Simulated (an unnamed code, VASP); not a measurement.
## Na in VASP and in the unnamed code

```xyz
2
Lattice="3.8186 0.0000 0.0000 -1.9093 3.3070 0.0000 0.0000 0.0000 5.9888" Properties=species:S:1:pos:R:3 pbc="T T T"
Na    0.0000    2.2047    1.4972
Na    1.9093    1.1023    4.4916
```

Alike in both runs: task single point; functional r2SCAN; k mesh 18 × 18 × 10; occupations gaussian, width 0.15 eV; no spin polarisation.

```csv
,VASP,unnamed code
version,VASP 6.6.1,unnamed code
potentials or method,"VASP PAW PBE potentials, release 64 (Na_pv)","scalar-relativistic, plane waves, PAW"
plane-wave cutoff (eV),520,500
valence electrons in the cell,14,18
```

VASP gave:

| Quantity | Value |
| --- | --- |
| gap on the k mesh at the Fermi level (eV) | none |
| pressure (GPa) | 0.0 |
| traceless stress, the component that is largest in VASP (GPa) | 0.27 |

Q: Estimate the unnamed code's values.

A: gap on the k mesh at the Fermi level (eV): none; pressure (GPa): 0.0; traceless stress, the component that is largest in VASP (GPa): 0.32.

VASP's potentials were made for PBE, not for r2SCAN. A gap of «none» marks a metal or a gap that the smearing closes. The functional is the same, so the differences come from potentials, cutoffs and numerics. VASP's potentials hold 14 valence electrons a cell and the unnamed code's 18, so a difference there can come from the potentials and not from the codes.

Cost of the runs:

|  | VASP | unnamed code |
| --- | --- | --- |
| wall time | not given | 21 s |
| run on | 1 core | 1 thread |
| processor | Intel Xeon Platinum 8488C (Sapphire Rapids) | Arm Neoverse V2 |
| launch command | `mpirun -np 1 vasp_std > vasp.out` | `dft run input.yaml --threads 1 --pin off --max-ram 2560MiB --backend cpu --events-out ev --progress --plain --runs-dir out` |

Each run was timed once on a host shared with other jobs, which can slow it. A time includes anything else that the run computed. The unnamed code was a development build.
